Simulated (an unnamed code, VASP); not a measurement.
## Two plane-wave programs on SiO2

INCAR

```
ALGO = Normal ; EDIFF = 1E-6
ENCUT = 520 ; GGA = PE
ISIF = 2 ; ISMEAR = 0
LASPH = True ; LCHARG = True
LELF = True ; LREAL = False
LVHAR = True ; LWAVE = False
NBANDS = 34 ; NELM = 80
PREC = Accurate ; SIGMA = 0.05
```

The input KPOINTS:

```
k-points
0
Gamma
  6 6 4
```

The input POSCAR:

```
SiO2
1.0
    4.6965043738      0.0000000000      0.0000000000
   -2.3482521869      4.0672920967      0.0000000000
    0.0000000000      0.0000000000      5.8080733617
Si O
3 6
Direct
    0.5000000000      0.0000000000      0.0000000000
    0.5000000000      0.5000000000      0.3333333333
    0.0000000000      0.5000000000      0.6666666667
    0.4159266453      0.2079633227      0.1666666667
    0.2079633227      0.4159266453      0.5000000000
    0.7920366773      0.2079633227      0.8333333333
    0.5840733547      0.7920366773      0.1666666667
    0.7920366773      0.5840733547      0.5000000000
    0.2079633227      0.7920366773      0.8333333333
```

Input for the unnamed code:

```yaml
crystal:
  lattice:
    - [4.6965043738, 0.0, 0.0]
    - [-2.3482521869, 4.0672920967, 0.0]
    - [0.0, 0.0, 5.8080733617]
  atoms:
    - { symbol: Si, position: [0.5, 0.0, 0.0] }
    - { symbol: Si, position: [0.5, 0.5, 0.3333333333] }
    - { symbol: Si, position: [0.0, 0.5, 0.6666666667] }
    - { symbol: O, position: [0.4159266453, 0.2079633227, 0.1666666667] }
    - { symbol: O, position: [0.2079633227, 0.4159266453, 0.5] }
    - { symbol: O, position: [0.7920366773, 0.2079633227, 0.8333333333] }
    - { symbol: O, position: [0.5840733547, 0.7920366773, 0.1666666667] }
    - { symbol: O, position: [0.7920366773, 0.5840733547, 0.5] }
    - { symbol: O, position: [0.2079633227, 0.7920366773, 0.8333333333] }
basis:
  ecutwfc: 420
kpoints:
  mp_grid: { grid: [6, 6, 4] }
hamiltonian:
  xc: pbe
scf:
  occupations: { method: gaussian, width: 0.05 }
output:
  forces: true
  stress: true
  eigenvalues: true
  write_density: true
  write_potential: true
  elf: true
  volumetric_format: npy
```

Change from the starting cell: strain -0.080 along x and y, +0.040 along z, atoms carried along.

Alike in both runs: task single point; functional PBE; k mesh 6 × 6 × 4; occupations gaussian, width 0.05 eV; no spin polarisation.

|  | VASP | unnamed code |
| --- | --- | --- |
| version | VASP 6.6.1 | unnamed code |
| potentials or method | VASP PAW PBE potentials, release 64 (Si, O) | scalar-relativistic, plane waves, PAW |
| plane-wave cutoff (eV) | 520 | 420 |
| valence electrons in the cell | 48 | 48 |

```tsv
	VASP	unnamed code	unnamed code less VASP
gap on the k mesh at the Fermi level (eV)	5.84	5.84	0.000
least direct gap on the mesh (eV)	5.86	5.86	-0.001
pressure (GPa)	26.9	26.7	-0.22
traceless stress, the component that is largest in VASP (GPa)	-4.51	-4.58	-0.068
rms of the force components (eV/Å)	0.577	0.582	+0.0049
```

Atom by atom the forces differ by 0.005 eV/Å (rms over components). With one functional, cell and mesh, what is left measures potentials, basis and numerics.

Run times:

- unnamed code: 3 s of wall time on 2 threads of an Intel Xeon at 2.6 GHz (Ice Lake), started by `dft run input.yaml --threads 2 --pin off --max-ram 5120MiB --backend cpu --events-out ev --progress --plain --runs-dir out`.

Each time is that of a single run on a shared host, so it is rough. A time includes anything else that the run computed. The unnamed code was a development build.
